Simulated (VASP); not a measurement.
Write the native input for VASP 6.6.1 that does the following.

```yaml
Task: relaxation of cell and atoms
Functional: LDA
Potentials_or_basis: VASP PAW LDA potentials, release 64 (W_sv)
Cutoff: 500 eV
k_mesh: 16 × 16 × 16
Occupations: fermi-dirac, width 0.15 eV
Spin: no spin polarisation
Dipole_correction: no
Further_INCAR_settings: ALGO = Normal; EDIFF = 1e-07; IBRION = 2; EDIFFG = -0.001; NSW = 80; ISIF = 3
```

The structure of W lies in POSCAR:

```
W
1.0
   -1.5674691639      1.5674691639      1.5674691639
    1.5674691639     -1.5674691639      1.5674691639
    1.5674691639      1.5674691639     -1.5674691639
W
1
Direct
    0.0000000000      0.0000000000      0.0000000000
```

One way to write it, as run:

INCAR

```
SYSTEM = W
PREC = Accurate
ENCUT = 500
EDIFF = 1E-7
ISMEAR = -1
SIGMA = 0.15
LREAL = .FALSE.
LASPH = .TRUE.
NELM = 120
ALGO = Normal
ISIF = 3
LWAVE = .FALSE.
LCHARG = .FALSE.
IBRION = 2
NSW = 80
EDIFFG = -0.001
GGA_COMPAT = .FALSE.
NELMIN = 4
```

KPOINTS

```
Automatic mesh
0
G
  16 16 16
  0 0 0
```

Potentials or basis: VASP PAW LDA potentials, release 64 (W_sv).

Launch:

```sh
$ cat potpaw_LDA.64/W_sv/POTCAR > POTCAR
$ mpirun -np 1 vasp_std > vasp.out
```

Results of the run:

| Item | Value |
| --- | --- |
| Relaxed volume | 15.50 Å³/atom |
| Relaxed cell | a = 2.720 Å, b = 2.720 Å, c = 2.720 Å, α = 109.47°, β = 109.47°, γ = 109.47° |
| Space group after relaxing (to 0.1 Å) | Im-3m (No. 229) |
| Energy gained by relaxing | 0.6 meV/atom |
| Ionic steps | 15 |
| Pressure after relaxing | 0.0 GPa |
| Band gap on the k mesh | zero (bands 7 and 8 overlap by 6.61 eV) |

Caveat: spin-orbit coupling is left out, which moves the levels of the heavy elements.

Run time: 110 s on 1 thread of Intel Xeon 8481C (shared host), peak memory 0.14 GiB.
